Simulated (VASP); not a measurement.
# Sr in VASP: a series of runs

Sr is run at these levels: PBEsol; tasks: single point.

Everything below comes from runs of VASP 6.6.1. Logs are shortened: lines on timing, memory, paths and dates and some standing lists are left out, and cuts for length are marked.

## Step 1: The cell of the first run

The typed cell holds 1 atom: a = 4.490 Å, b = 4.496 Å, c = 4.513 Å, α = 59.58°, β = 60.11°, γ = 59.77°.

## Step 2: Single point, PBEsol (the cell strained at random)

Input file INCAR:

```
PREC = Accurate
ENCUT = 520
EDIFF = 1E-6
ISMEAR = 0
SIGMA = 0.05
LREAL = False
LASPH = True
NELM = 100
ALGO = Normal
ISIF = 2
LWAVE = False
LCHARG = False
GGA = PS
NBANDS = 11
```

Input file KPOINTS:

```
Automatic mesh
0
Gamma
  10 10 10
```

Input file POSCAR:

```
Sr
1.0
    0.0080622275      3.1692159950      3.1799859140
    3.1880481415      0.0174326655      3.1706154760
    3.2049940310      3.1767914465      0.0004867760
Sr
1
Direct
    0.0000000000      0.0000000000      0.0000000000
```

Potentials or basis: VASP PAW PBE potentials, release 64 (Sr_sv).

Command:

```console
$ cat potpaw_PBE.64/Sr_sv/POTCAR > POTCAR
$ mpirun -np 1 vasp_std > vasp.out
```

OUTCAR:

```text
PREC = Accurate
   ENCUT = 520
   EDIFF = 1E-6
   ISMEAR = 0
   LREAL = False
   LASPH = True
   NELM = 100
   ISIF = 2
   GGA = PS

 ion  position               nearest neighbor table
   1  0.000  0.000  0.000-

  LATTYP: Found a triclinic cell.
 ALAT       =     7.7923046609
 B/A-ratio  =     1.4115555579
 C/A-ratio  =     0.5770186165
 COS(alpha) =     0.0000195390
 COS(beta)  =     0.2901090893
 COS(gamma) =     0.9424121421

  Lattice vectors:

 A1 = (  -6.3769177175,   3.1442078780,   3.1888695760)
 A2 = (  -6.3688554900,   6.3134238730,   6.3688554900)
 A3 = (  -3.1880481415,  -0.0174326655,  -3.1706154760)

Analysis of symmetry for initial positions (statically):
=====================================================================
 Subroutine PRICEL returns:
 Original cell was already a primitive cell.

 Routine SETGRP: Setting up the symmetry group for a
 triclinic supercell.

 Subroutine GETGRP returns: Found  2 space group operations
 (whereof  2 operations were pure point group operations)
 out of a pool of  2 trial point group operations.

The static configuration has the point symmetry S_2 .

Analysis of symmetry for dynamics (positions and initial velocities):
=====================================================================
 Subroutine PRICEL returns:
 Original cell was already a primitive cell.

 Routine SETGRP: Setting up the symmetry group for a
 triclinic supercell.

 Subroutine GETGRP returns: Found  2 space group operations
 (whereof  2 operations were pure point group operations)
 out of a pool of  2 trial point group operations.

The dynamic configuration has the point symmetry S_2 .

 Subroutine INISYM returns: Found  2 space group operations
 (whereof  2 operations are pure point group operations),
 and found     1 'primitive' translations

----------------------------------------------------------------------------------------

                                     Primitive cell

  volume of cell :      64.1473

  direct lattice vectors                    reciprocal lattice vectors
     0.008062227  3.169215995  3.179985914    -0.157019472  0.158389384  0.157011940
     3.188048141  0.017432665  3.170615476     0.157459611 -0.158881691  0.157944385
     3.204994031  3.176791446  0.000486776     0.155780979  0.157643198 -0.157504246

  length of vectors
     4.489577423  4.496304855  4.512647878     0.272754580  0.273830877  0.271894610
[... 78 lines left out ...]
   NELM   =    100;   NELMIN=  2; NELMDL= -5     # of ELM steps
   EDIFF  = 0.1E-05   stopping-criterion for ELM
   LREAL  =      F    real-space projection
   EDIFFG = 0.1E-04   stopping-criterion for IOM
   NSW    =      0    number of steps for IOM
   IBRION =     -1    ionic relax: 0-MD 1-quasi-New 2-CG
   NFREE  =      0    steps in history (QN), initial steepest desc. (CG)
   ISIF   =      2    stress and relaxation
   ISYM   =      2    0-nonsym 1-usesym 2-fastsym
   POTIM  = 0.5000    time-step for ionic-motion
   TEBEG  =    0.0;   TEEND  =   0.0 temperature during run
   PSTRESS=    0.0 pullay stress
   NELECT =      10.0000    total number of electrons
   NUPDOWN=      -1.0000    fix difference up-down
   EMIN   =  10.00;   EMAX   =-10.00  energy-range for DOS
   EFERMI =   0.00;   METHOD = LEGACY
   ISMEAR =     0;   SIGMA  =   0.05  broadening in eV -4-tet -1-fermi 0-gaus
   EFERMI_NEDOS =   21; number of points for ismear=-14 and -15
   IALGO  =     38    algorithm
   IMIX   =      4    mixing-type and parameters
     AMIX     =   0.40;   BMIX     =  1.00
     AMIX_MAG =   1.60;   BMIX_MAG =  1.00
  volume/ion in A,a.u.               =      64.15       432.89
  Fermi-wavevector in a.u.,A,eV,Ry     =   0.881080  1.665000 10.562230  0.776302
  Thomas-Fermi vector in A             =   2.001528
   LORBIT       =      0    0 simple, 1 ext, 2 COOP (PROOUT), +10 PAW based schemes
   GGA     = PS    functional components
   LHFCALC =     F    Hartree Fock is set to
   AEXX    =    0.0000 exact exchange contribution
   IVDW    =     0    specifies the selected vdW correction
   LEPSILON=     F    determine dielectric tensor
   LRPA    =     F    only Hartree local field effects (RPA)
 non-spin polarized calculation
 Gauss-broadening in eV      SIGMA  =   0.05
  energy-cutoff  :      520.00
  volume of cell :       64.15
 maximum number of plane-waves:      1759
 NGX is ok and might be reduce to    36

 number of electron      10.0000000 magnetization

 Free energy of the ion-electron system (eV)
  ---------------------------------------------------
  ext. energy  EPLUGINS =         0.00000000
  ---------------------------------------------------
  free energy    TOTEN  =        -1.75867017 eV

  energy without entropy =       -1.75598659  energy(sigma->0) =       -1.75732838

 E-fermi :   1.0137     XC(G=0):  -6.9722

 val. band max:        1.0129838843   @ k =   0.5000   0.1000  -0.0000
 cond. band min:       1.0171860024   @ k =  -0.3000   0.4000   0.3000
 fundamental gap:      0.0042021181
 Fermi energy:         1.0137407378

 k-point     1 :       0.0000    0.0000    0.0000
  band No.  band energies     occupation
      1     -35.8485      2.00000
      2     -17.7658      2.00000
      3     -17.7656      2.00000
      4     -17.7655      2.00000
      5      -2.4062      2.00000
      6       3.1361      0.00000
      7       3.1700      0.00000
      8       3.2109      0.00000
      9       4.3877      0.00000
     10       4.4427      0.00000
     11       7.6694      0.00000
[... 309 lines left out ...]
 k-point    24 :      -0.3000    0.2000    0.0000
  band No.  band energies     occupation
      1     -35.8418      2.00000
      2     -17.8523      2.00000
      3     -17.8081      2.00000
      4     -17.7815      2.00000
      5      -0.3222      2.00000
      6       1.6404      0.00000
      7       2.3826      0.00000
      8       3.4532      0.00000
      9       4.3694      0.00000
     10       5.4503      0.00000
     11       6.0360      0.00000

 [... further k-points ...]
[... 5 lines left out ...]
  --------------------------------------------------------------------------------------
  -------------------------------------------------------------------------------------
  Total       -0.7260350     -0.7181537     -0.7205603     -0.0122437     -0.0045142      0.0039976
  in kB      -18.1338384    -17.9369911    -17.9970984     -0.3058046     -0.1127479      0.0998452
  external PRESSURE =     -18.0226426 kB  Pullay stress =       0.0000000 kB

 VOLUME and BASIS-vectors are now :
 -----------------------------------------------------------------------------
  energy-cutoff  :      520.00
  volume of cell :       64.15
      direct lattice vectors                 reciprocal lattice vectors
     0.008062227  3.169215995  3.179985914    -0.157019472  0.158389384  0.157011940
     3.188048141  0.017432665  3.170615476     0.157459611 -0.158881691  0.157944385
     3.204994031  3.176791446  0.000486776     0.155780979  0.157643198 -0.157504246

 POSITION                                       TOTAL-FORCE (eV/Angst)
 -----------------------------------------------------------------------------------
      0.00000      0.00000      0.00000         0.000000      0.000000     -0.000000
 -----------------------------------------------------------------------------------
    total drift:                               -0.000000      0.000000      0.000000

  FREE ENERGIE OF THE ION-ELECTRON SYSTEM (eV)
  ---------------------------------------------------
  free  energy   TOTEN  =        -1.7586701671 eV

  energy  without entropy=       -1.7559865936  energy(sigma->0) =       -1.75732838
```

stdout:

```text
POSCAR found type information on POSCAR Sr
 POSCAR found :  1 types and       1 ions
 scaLAPACK will be used
 -----------------------------------------------------------------------------
|                                                                             |
|                                                                             |
|     You enforced a specific xc type in the INCAR file but a different       |
|     I HOPE YOU KNOW WHAT YOU ARE DOING!                                     |
|                                                                             |
 -----------------------------------------------------------------------------

 LDA part: xc-table for (Slater+PW92), standard interpolation
 POSCAR, INCAR and KPOINTS ok, starting setup
 FFT: planning ... GRIDC
 FFT: planning ... GRID_SOFT
 FFT: planning ... GRID
 WAVECAR not read
 entering main loop
```

Wall time 1.7 min (1 thread of Intel Xeon 6975P-C (Granite Rapids), shared host); peak memory 0.47 GiB.

What came out:

```yaml
Free_energy: -1.7587 eV
Pressure: -1.8 GPa
Band_gap_on_the_k_mesh: zero (bands 5 and 6 overlap by 0.18 eV)
```

Levels at points of the mesh, in eV from the Fermi level:
| k point | band 1 | band 2 | band 3 | band 4 | band 5 | band 6 | band 7 | band 8 | band 9 | band 10 |
| --- | --- | --- | --- | --- | --- | --- | --- | --- | --- | --- |
| (0.00, 0.00, 0.00) | -36.86 | -18.78 | -18.78 | -18.78 | -3.42 | 2.12 | 2.16 | 2.20 | 3.37 | 3.43 |
| (0.50, 0.00, 0.00) | -36.86 | -18.89 | -18.80 | -18.79 | -1.07 | -0.07 | 1.99 | 2.07 | 4.25 | 4.29 |
| (0.00, 0.50, 0.00) | -36.86 | -18.89 | -18.80 | -18.80 | -1.05 | -0.05 | 1.99 | 2.05 | 4.27 | 4.30 |
| (0.50, 0.50, 0.00) | -36.85 | -18.89 | -18.82 | -18.82 | -0.50 | 0.44 | 0.77 | 4.27 | 4.50 | 4.55 |
| (0.00, 0.00, 0.50) | -36.86 | -18.89 | -18.80 | -18.79 | -1.08 | -0.09 | 2.02 | 2.06 | 4.25 | 4.29 |
| (0.50, 0.00, 0.50) | -36.85 | -18.89 | -18.82 | -18.82 | -0.49 | 0.43 | 0.80 | 4.27 | 4.51 | 4.54 |
| (0.00, 0.50, 0.50) | -36.85 | -18.88 | -18.82 | -18.82 | -0.52 | 0.45 | 0.73 | 4.28 | 4.51 | 4.53 |
| (0.50, 0.50, 0.50) | -36.86 | -18.89 | -18.80 | -18.79 | -1.08 | -0.09 | 2.00 | 2.08 | 4.25 | 4.28 |

Caveat: the cell differs from its parent crystal (the cell strained at random); the PAW data sets were made with another functional, which shifts forces and pressure a little.

[end of part 1 of 2]
